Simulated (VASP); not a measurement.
# Sb (Pm-3m) in VASP: a series of runs

The runs below take Sb through single point, relaxation of cell and atoms, with PBEsol.

Everything below comes from runs of VASP 6.6.1. Logs are shortened: lines on timing, memory, paths and dates and some standing lists are left out, and cuts for length are marked.

**1. The cell of the first run**

It takes space group Pm-3m (No. 221, cubic). The conventional cell has a = 3.083 Å, b = 3.083 Å, c = 3.083 Å, α = 90.00°, β = 90.00°, γ = 90.00°. Sb (site symmetry m-3m) has 6 Sb at 3.08 Å within 4.1 Å.

This isn't the form of Sb at room conditions, which is rhombohedral.

**2. Single point, PBEsol**

INCAR reads:

```
PREC     = Accurate       # precision mode
ENCUT    = 500            # plane-wave cutoff, eV
EDIFF    = 1E-6           # SCF threshold, eV
ISMEAR   = 0              # smearing method
SIGMA    = 0.1            # smearing width, eV
LREAL    = False          # projectors in reciprocal space
LASPH    = True           # aspherical terms in the spheres
NELM     = 120            # most SCF steps
ALGO     = Normal         # electronic algorithm
ISIF     = 2              # what is computed and relaxed
LWAVE    = False          # write WAVECAR
LCHARG   = False          # write CHGCAR
GGA      = PS             # functional
NBANDS   = 8              # bands
GGA_COMPAT= False
```

KPOINTS reads:

```
Automatic mesh
0
Gamma
  6 6 6
```

POSCAR reads:

```
Sb
1.0
    3.0833436100      0.0000000000      0.0000000000
    0.0000000000      3.0833436100      0.0000000000
    0.0000000000      0.0000000000      3.0833436100
Sb
1
Direct
    0.0000000000      0.0000000000      0.0000000000
```

Potentials or basis: VASP PAW PBE potentials, release 64 (Sb).

Started as:

```bash
cat potpaw_PBE.64/Sb/POTCAR > POTCAR
mpirun -np 1 vasp_std > vasp.out
```

OUTCAR:

```text
PREC = Accurate
   ENCUT = 500
   EDIFF = 1E-6
   ISMEAR = 0
   LREAL = False
   LASPH = True
   NELM = 120
   ISIF = 2
   GGA = PS

 ion  position               nearest neighbor table
   1  0.000  0.000  0.000-

  LATTYP: Found a simple cubic cell.
 ALAT       =     3.0833436100

  Lattice vectors:

 A1 = (   3.0833436100,   0.0000000000,   0.0000000000)
 A2 = (   0.0000000000,   3.0833436100,   0.0000000000)
 A3 = (   0.0000000000,   0.0000000000,   3.0833436100)

Analysis of symmetry for initial positions (statically):
=====================================================================
 Subroutine PRICEL returns:
 Original cell was already a primitive cell.

 Routine SETGRP: Setting up the symmetry group for a
 simple cubic supercell.

 Subroutine GETGRP returns: Found 48 space group operations
 (whereof 48 operations were pure point group operations)
 out of a pool of 48 trial point group operations.

The static configuration has the point symmetry O_h .

Analysis of symmetry for dynamics (positions and initial velocities):
=====================================================================
 Subroutine PRICEL returns:
 Original cell was already a primitive cell.

 Routine SETGRP: Setting up the symmetry group for a
 simple cubic supercell.

 Subroutine GETGRP returns: Found 48 space group operations
 (whereof 48 operations were pure point group operations)
 out of a pool of 48 trial point group operations.

The dynamic configuration has the point symmetry O_h .

 Subroutine INISYM returns: Found 48 space group operations
 (whereof 48 operations are pure point group operations),
 and found     1 'primitive' translations

----------------------------------------------------------------------------------------

                                     Primitive cell

  volume of cell :      29.3134

  direct lattice vectors                    reciprocal lattice vectors
     3.083343610  0.000000000  0.000000000     0.324323243  0.000000000  0.000000000
     0.000000000  3.083343610  0.000000000     0.000000000  0.324323243  0.000000000
     0.000000000  0.000000000  3.083343610     0.000000000  0.000000000  0.324323243

  length of vectors
     3.083343610  3.083343610  3.083343610     0.324323243  0.324323243  0.324323243

  position of ions in fractional coordinates (direct lattice)
     0.000000000  0.000000000  0.000000000

  ion indices of the primitive-cell ions
   primitive index   ion index
                 1           1

----------------------------------------------------------------------------------------

 KPOINTS: Automatic mesh

Automatic generation of k-mesh.
 Grid dimensions read from file:
 generate k-points for:    6    6    6

 Generating k-lattice:

  Cartesian coordinates                     Fractional coordinates (reciprocal lattice)
     0.054053874  0.000000000  0.000000000     0.166666667  0.000000000  0.000000000
     0.000000000  0.054053874  0.000000000     0.000000000  0.166666667  0.000000000
     0.000000000  0.000000000  0.054053874     0.000000000  0.000000000  0.166666667

  Length of vectors
     0.054053874  0.054053874  0.054053874

  Shift w.r.t. Gamma in fractional coordinates (k-lattice)
     0.000000000  0.000000000  0.000000000

 Subroutine IBZKPT returns following result:
 ===========================================

 Found     20 irreducible k-points:

 Following reciprocal coordinates:
            Coordinates               Weight
  0.000000  0.000000  0.000000      1.000000
  0.166667  0.000000  0.000000      6.000000
  0.333333  0.000000  0.000000      6.000000
  0.500000  0.000000  0.000000      3.000000
  0.166667  0.166667  0.000000     12.000000
  0.333333  0.166667  0.000000     24.000000
[... 12 lines left out ...]
  0.500000  0.500000  0.333333      6.000000
  0.500000  0.500000  0.500000      1.000000
   k-points           NKPTS =     20   k-points in BZ     NKDIM =     20   number of bands    NBANDS=      8
   number of dos      NEDOS =    301   number of ions     NIONS =      1
   total plane-waves  NPLWV =  13824
   dimension x,y,z NGX =    24 NGY =   24 NGZ =   24
   dimension x,y,z NGXF=    48 NGYF=   48 NGZF=   48
   ions per type =               1
   NGX,Y,Z   is equivalent  to a cutoff of  12.94, 12.94, 12.94 a.u.
   NGXF,Y,Z  is equivalent  to a cutoff of  25.88, 25.88, 25.88 a.u.
 SYSTEM =  unknown system
   PREC   = accura    normal or accurate (medium, high low for compatibility)
   ISTART =      0    job   : 0-new  1-cont  2-samecut
   ICHARG =      2    charge: 1-file 2-atom 10-const
   ISPIN  =      1    spin polarized calculation?
   LNONCOLLINEAR =      F non collinear calculations
   LSORBIT =      F    spin-orbit coupling
   LASPH  =      T    aspherical Exc in radial PAW
   ENCUT  =  500.0 eV  36.75 Ry    6.06 a.u.   5.62  5.62  5.62*2*pi/ulx,y,z
   NELM   =    120;   NELMIN=  2; NELMDL= -5     # of ELM steps
   EDIFF  = 0.1E-05   stopping-criterion for ELM
   LREAL  =      F    real-space projection
   EDIFFG = 0.1E-04   stopping-criterion for IOM
   NSW    =      0    number of steps for IOM
   IBRION =     -1    ionic relax: 0-MD 1-quasi-New 2-CG
   NFREE  =      0    steps in history (QN), initial steepest desc. (CG)
   ISIF   =      2    stress and relaxation
   ISYM   =      2    0-nonsym 1-usesym 2-fastsym
   POTIM  = 0.5000    time-step for ionic-motion
   TEBEG  =    0.0;   TEEND  =   0.0 temperature during run
   PSTRESS=    0.0 pullay stress
   NELECT =       5.0000    total number of electrons
   NUPDOWN=      -1.0000    fix difference up-down
   EMIN   =  10.00;   EMAX   =-10.00  energy-range for DOS
   EFERMI =   0.00;   METHOD = LEGACY
   ISMEAR =     0;   SIGMA  =   0.10  broadening in eV -4-tet -1-fermi 0-gaus
   EFERMI_NEDOS =   21; number of points for ismear=-14 and -15
   IALGO  =     38    algorithm
   IMIX   =      4    mixing-type and parameters
     AMIX     =   0.40;   BMIX     =  1.00
     AMIX_MAG =   1.60;   BMIX_MAG =  1.00
  volume/ion in A,a.u.               =      29.31       197.82
  Fermi-wavevector in a.u.,A,eV,Ry     =   0.907910  1.715702 11.215296  0.824301
  Thomas-Fermi vector in A             =   2.031774
   LORBIT       =      0    0 simple, 1 ext, 2 COOP (PROOUT), +10 PAW based schemes
   GGA     = PS    functional components
   LHFCALC =     F    Hartree Fock is set to
   AEXX    =    0.0000 exact exchange contribution
   IVDW    =     0    specifies the selected vdW correction
   LEPSILON=     F    determine dielectric tensor
   LRPA    =     F    only Hartree local field effects (RPA)
 non-spin polarized calculation
 Gauss-broadening in eV      SIGMA  =   0.10
  energy-cutoff  :      500.00
  volume of cell :       29.31
 maximum number of plane-waves:       768
 NGX is ok and might be reduce to    24

 number of electron       4.9999999 magnetization

 Free energy of the ion-electron system (eV)
  ---------------------------------------------------
  ext. energy  EPLUGINS =         0.00000000
  ---------------------------------------------------
  free energy    TOTEN  =        -4.55535411 eV

  energy without entropy =       -4.54973731  energy(sigma->0) =       -4.55254571

 E-fermi :   7.4731     XC(G=0):  -9.8227

 val. band max:        7.4399093124   @ k =   0.1667   0.1667   0.0000
 cond. band min:       7.5062776761   @ k =   0.5000   0.3333   0.3333
 fundamental gap:      0.0663683637
 Fermi energy:         7.4730962088

 k-point     1 :       0.0000    0.0000    0.0000
  band No.  band energies     occupation
      1      -5.3202      2.00000
      2      10.5207      0.00000
      3      10.5207      0.00000
      4      10.5207      0.00000
      5      14.1823      0.00000
      6      14.1823      0.00000
      7      15.4574      0.00000
      8      25.0549      0.00000

 k-point     2 :       0.1667    0.0000    0.0000
  band No.  band energies     occupation
      1      -4.9133      2.00000
      2       7.2060      1.99984
      3      10.9175      0.00000
      4      10.9175      0.00000
      5      14.5046      0.00000
      6      15.2904      0.00000
      7      18.5226      0.00000
      8      22.7087      0.00000

 k-point     3 :       0.3333    0.0000    0.0000
  band No.  band energies     occupation
      1      -3.7901      2.00000
      2       3.3953      2.00000
      3      11.9088      0.00000
      4      11.9088      0.00000
      5      15.4269      0.00000
      6      16.3879      0.00000
      7      20.0061      0.00000
      8      20.0061      0.00000

 k-point     4 :       0.5000    0.0000    0.0000
  band No.  band energies     occupation
      1      -2.8298      2.00000
      2       1.4946      2.00000
      3      12.5912      0.00000
      4      12.5912      0.00000
      5      16.3296      0.00000
      6      17.7802      0.00000
      7      18.7007      0.00000
      8      18.7248      0.00000

 k-point     5 :       0.1667    0.1667    0.0000
  band No.  band energies     occupation
      1      -4.5061      2.00000
      2       7.4399      1.36117
      3       7.7721      0.00002
      4      11.3162      0.00000
      5      15.1986      0.00000
      6      18.3815      0.00000
      7      18.4081      0.00000
      8      20.1977      0.00000

 k-point     6 :       0.3333    0.1667    0.0000
  band No.  band energies     occupation
      1      -3.3808      2.00000
      2       3.7837      2.00000
      3       8.6610      0.00000
      4      12.3127      0.00000
      5      15.5375      0.00000
      6      16.4602      0.00000
      7      19.7122      0.00000
      8      20.3071      0.00000

 k-point     7 :       0.5000    0.1667    0.0000
  band No.  band energies     occupation
      1      -2.4156      2.00000
      2       1.8796      2.00000
      3       9.4667      0.00000
      4      13.0005      0.00000
      5      14.1563      0.00000
      6      17.5618      0.00000
      7      18.6587      0.00000
      8      19.0326      0.00000
[... 89 lines left out ...]
 k-point    16 :       0.5000    0.5000    0.1667
  band No.  band energies     occupation
      1       0.2419      2.00000
      2       3.9746      2.00000
      3       3.9746      2.00000
      4       9.6501      0.00000
      5      11.7823      0.00000
      6      16.5982      0.00000
      7      16.5982      0.00000
      8      19.5770      0.00000

 k-point    17 :       0.3333    0.3333    0.3333
  band No.  band energies     occupation
      1      -0.6757      2.00000
      2       5.9401      2.00000
      3       5.9401      2.00000
      4       6.9005      2.00000
      5      13.3024      0.00000
      6      14.1708      0.00000
      7      14.1708      0.00000
      8      19.5908      0.00000

 k-point    18 :       0.5000    0.3333    0.3333
  band No.  band energies     occupation
      1       0.3587      2.00000
      2       4.2251      2.00000
      3       6.6134      2.00000
      4       7.5063      0.63889
      5      11.8662      0.00000
      6      12.7460      0.00000
      7      14.9016      0.00000
      8      17.8631      0.00000

 k-point    19 :       0.5000    0.5000    0.3333
  band No.  band energies     occupation
      1       1.4837      2.00000
      2       4.9194      2.00000
      3       4.9194      2.00000
      4       7.8445      0.00000
      5      10.7739      0.00000
      6      13.4114      0.00000
      7      13.4114      0.00000
      8      16.0324      0.00000

 k-point    20 :       0.5000    0.5000    0.5000
  band No.  band energies     occupation
      1       2.7763      2.00000
      2       5.5732      2.00000
      3       5.5732      2.00000
      4       5.5732      2.00000
      5      11.9995      0.00000
      6      11.9995      0.00000
      7      11.9995      0.00000
      8      13.9947      0.00000

------------------------ aborting loop because EDIFF is reached ----------------------------------------

  FORCE on cell =-STRESS in cart. coord.  units (eV):
  Direction    XX          YY          ZZ          XY          YZ          ZX
  --------------------------------------------------------------------------------------
  -------------------------------------------------------------------------------------
  Total       -0.1510502     -0.1510502     -0.1510502     -0.0000000      0.0000000      0.0000000
  in kB       -8.2559342     -8.2559342     -8.2559342     -0.0000000      0.0000000      0.0000000
  external PRESSURE =      -8.2559342 kB  Pullay stress =       0.0000000 kB

 VOLUME and BASIS-vectors are now :
 -----------------------------------------------------------------------------
  energy-cutoff  :      500.00
  volume of cell :       29.31
      direct lattice vectors                 reciprocal lattice vectors
     3.083343610  0.000000000  0.000000000     0.324323243  0.000000000  0.000000000
     0.000000000  3.083343610  0.000000000     0.000000000  0.324323243  0.000000000
     0.000000000  0.000000000  3.083343610     0.000000000  0.000000000  0.324323243

 POSITION                                       TOTAL-FORCE (eV/Angst)
 -----------------------------------------------------------------------------------
      0.00000      0.00000      0.00000         0.000000      0.000000      0.000000
 -----------------------------------------------------------------------------------
    total drift:                               -0.000000      0.000000      0.000000

  FREE ENERGIE OF THE ION-ELECTRON SYSTEM (eV)
  ---------------------------------------------------
  free  energy   TOTEN  =        -4.5553541062 eV

  energy  without entropy=       -4.5497373106  energy(sigma->0) =       -4.55254571
```

It took 4.1 s on 1 thread of Intel Xeon (Emerald Rapids), shared host; peak memory 0.13 GiB.

What came out:

```
Free energy            : -4.5554 eV
Pressure               : -0.8 GPa
Band gap on the k mesh : zero (an odd number of electrons rules out a gap without spin polarisation)
```

Levels at points of the mesh, in eV from the Fermi level:
```csv
k point,band 1,band 2,band 3,band 4,band 5
"(0.00, 0.00, 0.00)",-12.79,3.05,3.05,3.05,6.71
"(0.50, 0.00, 0.00)",-10.30,-5.98,5.12,5.12,8.86
"(0.50, 0.50, 0.00)",-7.66,-3.87,-3.87,1.79,7.23
"(0.50, 0.50, 0.50)",-4.70,-1.90,-1.90,-1.90,4.53
```

Caveat: the PAW data sets were made with another functional, which shifts forces and pressure a little; spin-orbit coupling is left out, which moves the levels of the heavy elements; an odd number of electrons without spin polarisation forces a metal; a magnetic or distorted state may lie lower.

**3. Relaxation of cell and atoms, PBEsol**

INCAR reads:

```
SYSTEM = Sb
PREC = Accurate
ENCUT = 500
EDIFF = 1E-7
ISMEAR = 0
SIGMA = 0.1
LREAL = .False.
LASPH = .True.
NELM = 120
ALGO = Normal
ISIF = 3
LWAVE = .False.
LCHARG = .False.
GGA = PS
IBRION = 2
NSW = 100
EDIFFG = -0.002
GGA_COMPAT = .False.
NELMIN = 4
```

KPOINTS reads:

```
regular mesh
0
Gamma
  14 14 14
  0 0 0
```

POSCAR is that of step 2.

Potentials or basis: VASP PAW PBE potentials, release 64 (Sb).

Started as:

```bash
cat potpaw_PBE.64/Sb/POTCAR > POTCAR
mpirun -np 1 vasp_std > vasp.out
```

OUTCAR:

```text
SYSTEM = Sb
   PREC = Accurate
   ENCUT = 500
   EDIFF = 1E-7
   ISMEAR = 0
   LREAL = .False.
   LASPH = .True.
   NELM = 120
   ISIF = 3
   GGA = PS
   IBRION = 2
   NSW = 100
   EDIFFG = -0.002
   NELMIN = 4

 ion  position               nearest neighbor table
   1  0.000  0.000  0.000-

  LATTYP: Found a simple cubic cell.
 ALAT       =     3.0833436100

  Lattice vectors:

 A1 = (   3.0833436100,   0.0000000000,   0.0000000000)
 A2 = (   0.0000000000,   3.0833436100,   0.0000000000)
 A3 = (   0.0000000000,   0.0000000000,   3.0833436100)

Analysis of symmetry for initial positions (statically):
=====================================================================
 Subroutine PRICEL returns:
 Original cell was already a primitive cell.

 Routine SETGRP: Setting up the symmetry group for a
 simple cubic supercell.

 Subroutine GETGRP returns: Found 48 space group operations
 (whereof 48 operations were pure point group operations)
 out of a pool of 48 trial point group operations.

The static configuration has the point symmetry O_h .

Analysis of symmetry for dynamics (positions and initial velocities):
=====================================================================
 Subroutine PRICEL returns:
[... 165 lines left out ...]
  Total       -0.2092937     -0.2092937     -0.2092937     -0.0000000     -0.0000000     -0.0000000
  in kB      -11.4393378    -11.4393378    -11.4393378     -0.0000000     -0.0000000     -0.0000000
  external PRESSURE =     -11.4393378 kB  Pullay stress =       0.0000000 kB
[... 57 lines left out ...]
--------------------------------------- Ionic step        3  -------------------------------------------

 number of electron       4.9999999 magnetization

 Free energy of the ion-electron system (eV)
  ---------------------------------------------------
  ext. energy  EPLUGINS =         0.00000000
  ---------------------------------------------------
  free energy    TOTEN  =        -4.53732841 eV

  energy without entropy =       -4.53354568  energy(sigma->0) =       -4.53543705

 E-fermi :   7.4025     XC(G=0):  -9.9091

 val. band max:        7.3931147376   @ k =   0.2857   0.2143   0.0000
 cond. band min:       7.4467216330   @ k =   0.5000   0.2857   0.2143
 fundamental gap:      0.0536068954
 Fermi energy:         7.4024945164

 k-point     1 :       0.0000    0.0000    0.0000
  band No.  band energies     occupation
      1      -5.2308      2.00000
      2      10.8150      0.00000
      3      10.8150      0.00000
      4      10.8150      0.00000
      5      14.4488      0.00000
      6      14.4488      0.00000
[... 199 lines left out ...]
 k-point    24 :       0.3571    0.2143    0.0000
  band No.  band energies     occupation
      1      -2.7794      2.00000
      2       3.7471      2.00000
      3       7.9063      0.00000
      4      13.0719      0.00000
      5      14.5189      0.00000
      6      17.1013      0.00000

 [... further k-points ...]

------------------------ aborting loop because EDIFF is reached ----------------------------------------

  FORCE on cell =-STRESS in cart. coord.  units (eV):
  Direction    XX          YY          ZZ          XY          YZ          ZX
  --------------------------------------------------------------------------------------
  -------------------------------------------------------------------------------------
  Total        0.0006663      0.0006663      0.0006663      0.0000000      0.0000000     -0.0000000
  in kB        0.0371360      0.0371360      0.0371360      0.0000000      0.0000000     -0.0000000
  external PRESSURE =       0.0371360 kB  Pullay stress =       0.0000000 kB
[... 16 lines left out ...]
  FREE ENERGIE OF THE ION-ELECTRON SYSTEM (eV)
  ---------------------------------------------------
  free  energy   TOTEN  =        -4.5373284114 eV

  energy  without entropy=       -4.5335456811  energy(sigma->0) =       -4.53543705

 reached required accuracy - stopping structural energy minimisation
```

It took 22 s on 1 thread of Intel Xeon 8481C, shared host; peak memory 0.15 GiB.

Results:

* Free energy: -4.5373 eV
* Relaxed volume: 28.75 Å³/atom
* Relaxed cell: a = 3.063 Å, b = 3.063 Å, c = 3.063 Å, α = 90.00°, β = 90.00°, γ = 90.00°
* Space group after relaxing (to 0.1 Å): Pm-3m (No. 221)
* Energy gained by relaxing: 2.1 meV/atom
* Ionic steps: 3
* Pressure after relaxing: 0.0 GPa
* Band gap on the k mesh: zero (an odd number of electrons rules out a gap without spin polarisation)

The path:
```csv
step,energy change (eV),largest force (eV/Å),pressure (GPa),volume (Å³)
1,0.0000,0.0000,-1.14,29.31
2,-0.0014,0.0000,0.69,28.43
3,-0.0021,0.0000,0.00,28.75
```

Final structure:
```xyz
1
Lattice="3.0634 0.0000 0.0000 0.0000 3.0634 0.0000 0.0000 0.0000 3.0634" Properties=species:S:1:pos:R:3 pbc="T T T"
Sb    0.0000    0.0000    0.0000
```

Caveat: the PAW data sets were made with another functional, which shifts forces and pressure a little; spin-orbit coupling is left out, which moves the levels of the heavy elements; an odd number of electrons without spin polarisation forces a metal; a magnetic or distorted state may lie lower.

The gap in the log of VASP goes by the Fermi energy; the results here count the filled bands.